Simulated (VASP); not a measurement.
Write the native input for VASP 6.6.1 that does the following.

```
Task                   : single point
Functional             : PBEsol
Potentials or basis    : VASP PAW PBE potentials, release 64 (Zr_sv, Si)
Cutoff                 : 520 eV
k mesh                 : 14 × 14 × 14
Occupations            : gaussian, width 0.15 eV
Spin                   : no spin polarisation
Dipole correction      : no
Further INCAR settings : ALGO = Normal; EDIFF = 1e-06; NBANDS = 29
```

The structure of ZrSi2 lies in POSCAR:

```
ZrSi2
1.0
    1.8371292758     -7.2829450158      0.0000000000
    1.8371292758      7.2829450158      0.0000000000
    0.0000000000      0.0000000000      3.6567655760
Zr Si
2 4
Direct
    0.8952826021      0.1047173979      0.7500000000
    0.1047173979      0.8952826021      0.2500000000
    0.5539585034      0.4460414966      0.7500000000
    0.4460414966      0.5539585034      0.2500000000
    0.2502317899      0.7497682101      0.7500000000
    0.7497682101      0.2502317899      0.2500000000
```

One way to write it, as run:

INCAR

```
PREC = Accurate
ENCUT = 520
EDIFF = 1E-6
ISMEAR = 0
SIGMA = 0.15
LREAL = False
LASPH = True
NELM = 100
ALGO = Normal
ISIF = 2
LWAVE = False
LCHARG = False
GGA = PS
NBANDS = 29
```

KPOINTS

```
regular mesh
0
Gamma
  14 14 14
```

Potentials or basis: VASP PAW PBE potentials, release 64 (Zr_sv, Si).

The run is started by

```bash
$ cat potpaw_PBE.64/Zr_sv/POTCAR potpaw_PBE.64/Si/POTCAR > POTCAR
$ mpirun -np 1 vasp_std > vasp.out
```

It gave:

```yaml
Pressure: 0.2 GPa
Largest_force: 0.010 eV/Å
Band_gap_on_the_k_mesh: zero (bands 20 and 21 overlap by 1.06 eV)
```

Caveat: the PAW data sets were made with another functional, which shifts forces and pressure a little.

Wall time 18 min on 1 thread of AMD EPYC 9R45 96-Core Processor (Zen 5), with other jobs on the host, peak memory 1 GiB.
